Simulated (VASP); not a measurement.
# BaErB4 (R3m) in VASP: further runs, part 2 of 2

VASP 6.6.1. The steps go on from the part before.

### 4 Relaxation of cell and atoms, PBE

The input, INCAR:

```
SYSTEM = BaErB4
PREC     = Accurate       ! precision mode
ENCUT    = 500            ! plane-wave cutoff, eV
EDIFF    = 1E-7           ! SCF threshold, eV
ISMEAR   = 0              ! smearing method
SIGMA    = 0.1            ! smearing width, eV
LREAL    = .False.        ! projectors in reciprocal space
LASPH    = .True.         ! aspherical terms in the spheres
NELM     = 200            ! most SCF steps
ALGO     = Normal         ! electronic algorithm
ISIF     = 3              ! what is computed and relaxed
LWAVE    = .False.        ! write WAVECAR
LCHARG   = .False.        ! write CHGCAR
GGA      = PE             ! functional
IBRION   = 2              ! ionic algorithm
NSW      = 90             ! ionic steps
EDIFFG   = -0.04          ! ionic threshold
GGA_COMPAT= .False.      
NELMIN   = 4            
LMAXMIX  = 6              ! l up to which the mixer works
```

The input, KPOINTS:

```
Automatic mesh
0
Gamma
  6 6 6
  0 0 0
```

The input, POSCAR:

```
BaErB4
1.0
    2.5411624100      1.4671408000      3.9699238300
   -2.5411624100      1.4671408000      3.9699238300
    0.0000000000     -2.9342816100      3.9699238300
Ba Er B
1 1 4
Direct
    0.9980114100      0.9980114100      0.9980114100
    0.3795995700      0.3795995700      0.3795995700
    0.3775269400      0.3775269400      0.8720481400
    0.8720481400      0.3775269400      0.3775269400
    0.3775269400      0.8720481400      0.3775269400
    0.7452870000      0.7452870000      0.7452870000
```

Potentials or basis: VASP PAW PBE potentials, release 64 (Ba_sv, Er_3, B), 4f in core.

The run is started by

```sh
> cat potpaw_PBE.64/Ba_sv/POTCAR potpaw_PBE.64/Er_3/POTCAR potpaw_PBE.64/B/POTCAR > POTCAR
> mpirun -np 1 vasp_std > vasp.out
```

OUTCAR:

```text
SYSTEM = BaErB4
   PREC = Accurate
   ENCUT = 500
   EDIFF = 1E-7
   ISMEAR = 0
   LREAL = .False.
   LASPH = .True.
   NELM = 200
   ISIF = 3
   GGA = PE
   IBRION = 2
   NSW = 90
   EDIFFG = -0.04
   NELMIN = 4

 ion  position               nearest neighbor table
   1  0.998  0.998  0.998-   3 2.92   4 2.92   5 2.92   3 2.93   3 2.93   4 2.93   5 2.93   4 2.93
                             5 2.93   2 2.99   2 2.99   2 2.99   6 3.01   6 3.09   6 3.09   6 3.09
   2  0.380  0.380  0.380-   4 2.42   5 2.42   3 2.42   5 2.52   4 2.52   3 2.52   6 2.96   6 2.96
                             6 2.96   1 2.99   1 2.99   1 2.99
   3  0.378  0.378  0.872-   2 2.42   2 2.52   1 2.92   1 2.93   1 2.93
   4  0.872  0.378  0.378-   2 2.42   2 2.52   1 2.92   1 2.93   1 2.93
   5  0.378  0.872  0.378-   2 2.42   2 2.52   1 2.92   1 2.93   1 2.93
   6  0.745  0.745  0.745-   2 2.96   2 2.96   2 2.96   1 3.01   1 3.09   1 3.09   1 3.09

  LATTYP: Found a trigonal (rhomboedric) cell.
 ALAT       =     4.9366287826
 COS(alpha) =     0.4700512178

  Lattice vectors:

 A1 = (   2.5411624100,   1.4671408000,   3.9699238300)
 A2 = (  -2.5411624100,   1.4671408000,   3.9699238300)
 A3 = (   0.0000000000,  -2.9342816100,   3.9699238300)

Analysis of symmetry for initial positions (statically):
=====================================================================
 Subroutine PRICEL returns:
 Original cell was already a primitive cell.

 Routine SETGRP: Setting up the symmetry group for a
 trigonal (rhombohedral) supercell.

 Subroutine GETGRP returns: Found  6 space group operations
 (whereof  6 operations were pure point group operations)
 out of a pool of 12 trial point group operations.

The static configuration has the point symmetry C_3v.

Analysis of symmetry for dynamics (positions and initial velocities):
=====================================================================
 Subroutine PRICEL returns:
 Original cell was already a primitive cell.

 Routine SETGRP: Setting up the symmetry group for a
 trigonal (rhombohedral) supercell.

 Subroutine GETGRP returns: Found  6 space group operations
 (whereof  6 operations were pure point group operations)
 out of a pool of 12 trial point group operations.

[... 148 lines left out ...]

 number of electron      31.0000000 magnetization

 Free energy of the ion-electron system (eV)
  ---------------------------------------------------
  ext. energy  EPLUGINS =         0.00000000
  ---------------------------------------------------
  free energy    TOTEN  =       -23.99512882 eV

  energy without entropy =      -23.97457188  energy(sigma->0) =      -23.98485035

------------------------ aborting loop because EDIFF is reached ----------------------------------------

  FORCE on cell =-STRESS in cart. coord.  units (eV):
  Direction    XX          YY          ZZ          XY          YZ          ZX
  --------------------------------------------------------------------------------------
  -------------------------------------------------------------------------------------
  Total        2.4490253      2.4490253      5.2223858     -0.0000000     -0.0000000      0.0000000
  in kB       44.1841196     44.1841197     94.2197386     -0.0000000     -0.0000001      0.0000000
  external PRESSURE =      60.8626593 kB  Pullay stress =       0.0000000 kB
[... 101 lines left out ...]
  FREE ENERGIE OF THE ION-ELECTRON SYSTEM (eV)
  ---------------------------------------------------
  free  energy   TOTEN  =       -24.3617724165 eV

  energy  without entropy=      -24.3401601935  energy(sigma->0) =      -24.35096630

 E-fermi :   2.9334     XC(G=0): -10.0077

 val. band max:        2.8644275761   @ k =   0.3333   0.1667   0.0000
 cond. band min:       2.9427037713   @ k =   0.5000   0.3333  -0.0000
 fundamental gap:      0.0782761952
 Fermi energy:         2.9334329970

 k-point     1 :       0.0000    0.0000    0.0000
  band No.  band energies     occupation
      1     -24.0534      2.00000
      2     -21.0196      2.00000
      3     -21.0196      2.00000
      4     -20.8095      2.00000
      5      -9.5005      2.00000
      6      -9.5005      2.00000
[... 517 lines left out ...]
     18       5.0845      0.00000
     19       5.7439      0.00000

 [... further k-points ...]

[... ionic steps 4 to 26 ...]

--------------------------------------- Ionic step       27  -------------------------------------------

 number of electron      30.9999999 magnetization

------------------------ aborting loop because EDIFF is reached ----------------------------------------
[... 75 lines left out ...]
--------------------------------------- Ionic step       29  -------------------------------------------

 number of electron      30.9999998 magnetization

 Free energy of the ion-electron system (eV)
  ---------------------------------------------------
  ext. energy  EPLUGINS =         0.00000000
  ---------------------------------------------------
  free energy    TOTEN  =       -30.53164430 eV

  energy without entropy =      -30.51914561  energy(sigma->0) =      -30.52539495

 E-fermi :   2.9101     XC(G=0):  -9.9862

 val. band max:        2.8360200655   @ k =   0.3333   0.1667   0.0000
 cond. band min:       2.9206991952   @ k =   0.5000   0.3333  -0.0000
 fundamental gap:      0.0846791297
 Fermi energy:         2.9100677240

 k-point     1 :       0.0000    0.0000    0.0000
  band No.  band energies     occupation
      1     -24.0960      2.00000
      2     -21.0604      2.00000
      3     -21.0604      2.00000
      4     -20.8538      2.00000
      5      -9.5352      2.00000
      6      -9.5352      2.00000
[... 552 lines left out ...]
  FREE ENERGIE OF THE ION-ELECTRON SYSTEM (eV)
  ---------------------------------------------------
  free  energy   TOTEN  =       -30.5316442953 eV

  energy  without entropy=      -30.5191456079  energy(sigma->0) =      -30.52539495

 reached required accuracy - stopping structural energy minimisation
```

CONTCAR:

```text
BaErB4
   1.00000000000000
     2.8802302552745882    1.6629017124239474    3.5499651600191728
    -2.8802302552745882    1.6629017124239474    3.5499651600191728
     0.0000000000000000   -3.3258034349754806    3.5499651594936972
  Ba              Er              B
     1     1     4
Direct
     0.9949039206020844    0.9949039206020844    0.9949039206017052
     0.3484849527318477    0.3484849527318477    0.3484849527374173
     0.4670787035607739    0.4670787035607739    0.7769463419326401
     0.7769463419294690    0.4670787035663390    0.4670787035596686
     0.4670787035663391    0.7769463419294689    0.4670787035596686
     0.6955073776094866    0.6955073776094866    0.6955073776089001

  0.00000000E+00  0.00000000E+00  0.00000000E+00
  0.00000000E+00  0.00000000E+00  0.00000000E+00
  0.00000000E+00  0.00000000E+00  0.00000000E+00
  0.00000000E+00  0.00000000E+00  0.00000000E+00
  0.00000000E+00  0.00000000E+00  0.00000000E+00
  0.00000000E+00  0.00000000E+00  0.00000000E+00
```

It took 28 min on 1 thread of Intel Xeon Platinum 8375C at 2.90GHz (Ice Lake), shared host; peak memory 0.25 GiB.

What came out:

```
Free energy                           : -30.5316 eV
Relaxed volume                        : 17.00 Å³/atom
Relaxed cell                          : a = 4.864 Å, b = 4.864 Å, c = 4.864 Å, α = 72.61°, β = 72.61°, γ = 72.61°
Space group after relaxing (to 0.1 Å) : R3m (No. 160)
Energy gained by relaxing             : 1089.4 meV/atom
Ionic steps                           : 29
Pressure after relaxing               : -0.1 GPa
Largest force after relaxing          : 0.025 eV/Å
Band gap on the k mesh                : zero (an odd number of electrons rules out a gap without spin polarisation)
```

Forces on the atoms (eV/Å):
```
Ba   0.000  0.000  0.011
Er   0.000  0.000 -0.025
B    0.000  0.022  0.011
B   -0.019 -0.011  0.011
B    0.019 -0.011  0.011
B    0.000  0.000 -0.018
```

Stress tensor (GPa, compression positive):
```
-0.10  0.00  0.00
 0.00 -0.10  0.00
 0.00  0.00 -0.19
```

Step by step:
```csv
step,energy change (eV),largest force (eV/Å),pressure (GPa),volume (Å³)
1,0.0000,1.4019,6.09,88.81
2,-0.3378,1.4074,-0.99,96.21
3,-0.3666,1.4237,-3.02,99.08
4,-0.7573,1.8710,-3.14,98.92
5,-2.6408,3.1616,-2.58,98.44
6,-0.3502,22.0765,33.56,97.42
7,-3.2935,3.2365,-1.84,98.30
8,-4.8426,2.0835,6.10,97.87
9,-4.8357,2.2096,7.95,97.82
10,-5.3801,1.6273,-4.21,110.97
11,-5.3806,1.6009,-3.87,110.45
12,-5.8722,1.1114,-2.62,112.39
13,-5.9301,2.2436,-1.71,113.10
14,-6.2163,1.1310,-2.33,111.24
15,-6.3499,1.1620,-2.00,108.54
16,-6.4918,0.4316,-0.74,103.78
17,-6.4945,0.4459,-0.45,103.07
18,-6.5100,0.3542,0.49,102.06
19,-6.5120,0.3758,1.02,101.54
20,-6.5194,0.2961,0.87,101.51
21,-6.5329,0.1359,0.46,101.41
22,-6.5227,0.3857,-0.20,101.20
23,-6.5349,0.0907,0.25,101.35
24,-6.5349,0.0836,0.26,101.35
25,-6.5356,0.0523,0.19,101.51
26,-6.5362,0.0614,-0.03,101.98
27,-6.5363,0.0512,0.02,101.87
28,-6.5364,0.0416,-0.03,101.92
29,-6.5365,0.0249,-0.13,102.02
```

Final structure:
```yaml
crystal:
  lattice:
    - [2.88023, 1.66290, 3.54997]
    - [-2.88023, 1.66290, 3.54997]
    - [0.00000, -3.32580, 3.54997]
  atoms:
    - { symbol: Ba, position: [0.99490, 0.99490, 0.99490] }
    - { symbol: Er, position: [0.34848, 0.34848, 0.34848] }
    - { symbol: B, position: [0.46708, 0.46708, 0.77695] }
    - { symbol: B, position: [0.77695, 0.46708, 0.46708] }
    - { symbol: B, position: [0.46708, 0.77695, 0.46708] }
    - { symbol: B, position: [0.69551, 0.69551, 0.69551] }
```

Caveat: spin-orbit coupling is left out, which moves the levels of the heavy elements; the 4f electrons are frozen in the core, so they carry no moment and show no levels; an odd number of electrons without spin polarisation forces a metal; a magnetic or distorted state may lie lower.

### 5 Single point, PBE

This run uses another cell than the first one, of 16.77 Å³/atom.

The input, INCAR:

```
ALGO     = Normal         # electronic algorithm
EDIFF    = 1E-6           # SCF threshold, eV
ENCUT    = 500            # plane-wave cutoff, eV
GGA      = PE             # functional
GGA_COMPAT= False        
ISIF     = 2              # what is computed and relaxed
ISMEAR   = 0              # smearing method
LASPH    = True           # aspherical terms in the spheres
LCHARG   = False          # write CHGCAR
LMAXMIX  = 6              # l up to which the mixer works
LREAL    = False          # projectors in reciprocal space
LWAVE    = False          # write WAVECAR
NBANDS   = 24             # bands
NELM     = 200            # most SCF steps
PREC     = Accurate       # precision mode
SIGMA    = 0.1            # smearing width, eV
```

The input, KPOINTS:

```
k-points
0
Gamma
  12 12 12
```

The input, POSCAR:

```
BaErB4
1.0
    2.8634507251      1.6532140470      3.5419833432
   -2.8634507251      1.6532140470      3.5419833432
    0.0000000000     -3.3064280939      3.5419833432
Ba Er B
1 1 4
Direct
    0.9954524446      0.9954524446      0.9954524446
    0.3486386990      0.3486386990      0.3486386990
    0.4665559295      0.4665559295      0.7773842937
    0.7773842937      0.4665559295      0.4665559295
    0.4665559295      0.7773842937      0.4665559295
    0.6954127035      0.6954127035      0.6954127035
```

The run is started by

```sh
> cat potpaw_PBE.64/Ba_sv/POTCAR potpaw_PBE.64/Er_3/POTCAR potpaw_PBE.64/B/POTCAR > POTCAR
> mpirun -np 1 vasp_std > vasp.out
```

Wall time 9.4 min (1 thread of Intel Xeon Platinum 8375C at 2.90GHz (Ice Lake), shared host); peak memory 0.55 GiB.

The run converged. Its results:

- Free energy: -30.5312 eV
- Pressure: 0.8 GPa
- Largest force: 0.044 eV/Å
- Band gap on the k mesh: zero (an odd number of electrons rules out a gap without spin polarisation)

Forces in eV/Å, atoms in the order of the input:
```
Ba   0.000  0.000  0.010
Er   0.000  0.000 -0.009
B    0.000  0.004 -0.015
B   -0.004 -0.002 -0.015
B    0.004 -0.002 -0.015
B    0.000  0.000  0.044
```

Stress tensor (GPa, compression positive):
```
0.87 0.00 0.00
0.00 0.87 0.00
0.00 0.00 0.59
```

Levels at points of the mesh, in eV from the Fermi level:
```
           k point  band 11  band 12  band 13  band 14  band 15  band 16  band 17  band 18  band 19  band 20
(0.00, 0.00, 0.00)    -4.35    -4.01    -1.02    -1.02    -0.80    -0.80     0.11     3.37     3.37     3.51
(0.50, 0.00, 0.00)    -4.34    -2.32    -1.72    -0.97    -0.69    -0.21     0.80     1.92     2.62     3.66
(0.50, 0.50, 0.00)    -4.57    -2.11    -1.83    -1.24    -0.11     0.26     0.40     2.50     2.95     3.26
(0.50, 0.50, 0.50)    -5.14    -2.07    -0.31    -0.31     0.14     0.14     0.18     2.61     3.71     3.71
```

Caveat: spin-orbit coupling is left out, which moves the levels of the heavy elements; the 4f electrons are frozen in the core, so they carry no moment and show no levels; an odd number of electrons without spin polarisation forces a metal; a magnetic or distorted state may lie lower. Spin polarisation is off, so any magnetic state and its effect on volume and gap are missing.

### 6 Summary

```csv
task,cell,k mesh,gap on the mesh (eV),pressure (GPa),largest force (eV/Å)
single point,"a = 4.937 Å, angles 62.0°, 6 atoms, atomic positions A",6 × 6 × 6,none,6.1,1.40
single point,"a = 4.844 Å, angles 72.4°, 6 atoms, atomic positions B",6 × 6 × 6,none,0.9,0.05
relaxation of cell and atoms,"relaxed from a = 4.937 Å, angles 62.0°, 6 atoms, atomic positions A",6 × 6 × 6,none,-0.1,0.02
single point,"a = 4.845 Å, angles 72.5°, 6 atoms, atomic positions C",12 × 12 × 12,none,0.8,0.04
```

Alike in all rows: level PBE; potentials or basis VASP PAW PBE potentials, release 64 (Ba_sv, Er_3, B), 4f in core; no spin polarisation; cutoff (eV) 500; smearing gaussian 0.1 eV.

Caveats: spin-orbit coupling is left out, which moves the levels of the heavy elements; the 4f electrons are frozen in the core, so they carry no moment and show no levels; an odd number of electrons without spin polarisation forces a metal; a magnetic or distorted state may lie lower; the stress differs along the axes, from 4 to 9 GPa (at least some runs).

Total energies depend on the potentials used, so only differences within one code and one set of settings carry meaning.

The gap in the log of VASP goes by the Fermi energy; the results here count the filled bands.